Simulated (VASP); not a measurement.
The system is BeH4.

```
CELL_PARAMETERS angstrom
2.44759 0.00000 0.00000
0.00000 2.44759 0.00000
0.00000 0.00000 4.99444
ATOMIC_POSITIONS crystal
Be 0.50000 0.50000 0.50000
H 0.00000 0.50000 0.70207
H 0.50000 0.00000 0.70207
H 0.00000 0.50000 0.29793
H 0.50000 0.00000 0.29793
```

The cell was generated, and may not be a known phase.

* Program: VASP 6.6.1
* Task: relaxation of cell and atoms
* Functional: PBE
* Potentials or basis: VASP PAW PBE potentials, release 64 (Be, H)
* Cutoff: 600 eV
* k mesh: 16 × 16 × 8
* Occupations: gaussian, width 0.1 eV
* Spin: no spin polarisation

At the start: pressure 0.5 GPa; volume 5.98 Å³/atom.

Problem. How do energy, volume and symmetry change on relaxing?

Solution. Over 7 steps the energy falls by 8.3 meV/atom and the volume is 6.12 Å³/atom (+2.2 %); space group P4/mmm (No. 123, to 0.1 Å) before and after.

Step by step:
| step | energy change (eV) | largest force (eV/Å) | pressure (GPa) | volume (Å³) |
| --- | --- | --- | --- | --- |
| 1 | 0.0000 | 0.2476 | 0.55 | 29.92 |
| 2 | -0.0231 | 0.1239 | 0.75 | 30.01 |
| 3 | -0.0395 | 0.0211 | 1.14 | 30.14 |
| 4 | -0.0396 | 0.0495 | 1.19 | 30.16 |
| 5 | -0.0396 | 0.0397 | 1.17 | 30.15 |
| 6 | -0.0413 | 0.0157 | 0.41 | 30.42 |
| 7 | -0.0415 | 0.0017 | -0.03 | 30.58 |

Final structure:
```
Be H
1.0
     2.50717    0.00000    0.00000
     0.00000    2.50717    0.00000
     0.00000    0.00000    4.86524
Be H
1 4
Direct
  0.50000 0.50000 0.50000
  0.00000 0.50000 0.69580
  0.50000 0.00000 0.69580
  0.00000 0.50000 0.30420
  0.50000 0.00000 0.30420
```

The PBE cell relaxation behind this (5 atoms in its input) needed 91 s on one MPI rank of Intel Xeon 8481C. The command was `mpirun -np 1 vasp_std > vasp.out`. The host was shared, so the time is rough.
